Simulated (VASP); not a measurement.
## Si13O24 (a cell with a defect): single point with PBE

System: Si13O24 (a cell with a defect).

```
CELL_PARAMETERS angstrom
-2.45500 4.25218 5.40000
4.91000 0.00000 5.40000
4.91000 8.50437 0.00000
ATOMIC_POSITIONS crystal
Si 0.09651 0.57901 0.95099
Si 0.37183 0.92215 0.03488
Si 0.99871 0.00437 0.26525
Si 0.13560 0.56421 0.44554
Si 0.39805 0.94796 0.53365
Si 0.99573 0.00930 0.76132
Si 0.60026 0.03373 0.19423
Si 0.91864 0.42686 0.30829
Si 0.52042 0.51116 0.53747
Si 0.59707 0.07589 0.70464
Si 0.88658 0.44661 0.77530
Si 0.50870 0.49775 0.99598
Si 0.63721 0.55961 0.15968
O 0.31764 0.45774 0.95842
O 0.17341 0.06673 0.11425
O 0.93037 0.54033 0.12339
O 0.57347 0.25301 0.08699
O 0.91727 0.19204 0.34258
O 0.56660 0.88263 0.10866
O 0.35267 0.47167 0.48173
O 0.17180 0.05488 0.60897
O 0.95930 0.52951 0.59686
O 0.58150 0.31321 0.66534
O 0.91633 0.20446 0.82591
O 0.56162 0.01567 0.57264
O 0.82316 0.95660 0.22346
O 0.73019 0.54918 0.41561
O 0.43263 0.01506 0.35297
O 0.10092 0.80560 0.37561
O 0.41935 0.70852 0.60043
O 0.11825 0.44805 0.33544
O 0.82038 0.95768 0.72302
O 0.65198 0.55452 0.82268
O 0.42721 0.02153 0.85806
O 0.07187 0.81932 0.88955
O 0.33484 0.70137 0.07252
O 0.02482 0.49440 0.85162
```

```yaml
Program: VASP 6.6.1
Task: single point
Functional: PBE
Potentials_or_basis: VASP PAW PBE potentials, release 64 (Si, O)
Cutoff: 520 eV
k_mesh: 2 × 2 × 1
Occupations: fermi-dirac, width 0.05 eV
Spin: no spin polarisation
```

```yaml
Pressure: 4.4 GPa
Largest_force: 0.410 eV/Å
Band_gap_on_the_k_mesh: 1.74 eV
```

Forces on the atoms (eV/Å):
```
Si   0.020  0.068 -0.090
Si   0.091 -0.195 -0.078
Si   0.099  0.103 -0.039
Si   0.159  0.035 -0.144
Si   0.022 -0.070  0.055
Si   0.004 -0.049  0.054
Si  -0.083  0.159  0.048
Si   0.014 -0.378 -0.158
Si  -0.024 -0.085 -0.094
Si  -0.133 -0.037  0.005
Si   0.087 -0.042  0.089
Si   0.338  0.026  0.202
Si  -0.213  0.159 -0.128
O   -0.090  0.039  0.017
O    0.008  0.012  0.016
O   -0.026  0.030  0.133
O    0.026  0.020 -0.098
O   -0.095 -0.028  0.063
O   -0.114 -0.033  0.058
O   -0.106 -0.066  0.103
O   -0.003  0.002  0.010
O   -0.084  0.093  0.032
O    0.037 -0.021 -0.038
O   -0.011  0.040 -0.065
O   -0.007  0.014 -0.013
O   -0.035 -0.021 -0.013
O    0.052  0.345  0.138
O   -0.022  0.027 -0.067
O   -0.021 -0.062 -0.012
O    0.053 -0.043 -0.021
O   -0.034 -0.003  0.090
O    0.033  0.026  0.004
O   -0.029 -0.020 -0.063
O    0.006  0.048  0.074
O    0.083 -0.008 -0.007
O    0.000 -0.060 -0.026
O   -0.001 -0.025 -0.037
```

Stress tensor (GPa, compression positive):
```
 4.00  0.32 -0.77
 0.32  5.99 -0.66
-0.77 -0.66  3.24
```

Levels at points of the mesh, in eV from the valence-band top:
```csv
k point,band 94,band 95,band 96,band 97,band 98,band 99,band 100,band 101,band 102,band 103
"(0.00, 0.00, 0.00)",-3.86,-3.81,-3.54,-2.91,0.00,2.25,2.45,2.70,4.24,4.49
"(0.50, 0.00, 0.00)",-3.83,-3.69,-3.48,-2.79,-0.03,2.18,2.46,3.61,3.96,4.36
"(0.00, 0.50, 0.00)",-3.77,-3.70,-3.51,-2.63,-0.04,1.74,2.55,3.65,3.75,4.47
"(0.50, 0.50, 0.00)",-3.76,-3.68,-3.48,-2.52,-0.06,1.82,2.45,4.04,4.27,4.42
```

Wall time 13 min on 1 thread of Oxide Virtual Turin-like Processor, with other jobs on the host, peak memory 0.52 GiB.

Caveat: the k points lie up to 0.70 Å⁻¹ apart.
